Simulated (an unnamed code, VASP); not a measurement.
# Two plane-wave programs on BP

```
B P
1.0
     0.00000    2.25377    2.25377
     2.25377    0.00000    2.25377
     2.25377    2.25377    0.00000
B P
1 1
Direct
  0.00000 0.00000 0.00000
  0.25000 0.25000 0.25000
```

Change from the starting cell: volume scaled by 0.98, ions relaxed.

Alike in both runs: functional PBE; k mesh 16 × 16 × 16; occupations fermi-dirac, width 0.02 eV; no spin polarisation.

The unnamed code relaxed the structure, and its values are those at the end. VASP's run is a single point on that final structure, the one shown.

|  | VASP | unnamed code |
| --- | --- | --- |
| version | VASP 6.6.1 | unnamed code |
| potentials or method | VASP PAW PBE potentials, release 64 (B, P) | plane-wave PAW, scalar-relativistic |
| plane-wave cutoff (eV) | 500 | 420 |
| valence electrons in the cell | 8 | 8 |

The unnamed code gave:

| Property | Result |
| --- | --- |
| gap on the k mesh at the Fermi level (eV) | 1.22 |
| pressure (GPa) | 4.6 |

Estimate VASP's values.

gap on the k mesh at the Fermi level (eV): 1.21; pressure (GPa): 4.4.

The unnamed code's warnings: stress scf threshold loose.

Cost of the runs:

- unnamed code: 20 s of wall time on 1 thread of an Intel Xeon at 2.5 GHz (Skylake/Cascade Lake), started by `dft run input.yaml --threads 1 --pin off --max-ram 3072MiB --backend cpu --events-out ev --progress --plain --runs-dir out`.

Each time is that of a single run on a shared host, so it is rough. The unnamed code's time covers its whole relaxation. The unnamed code was a development build.
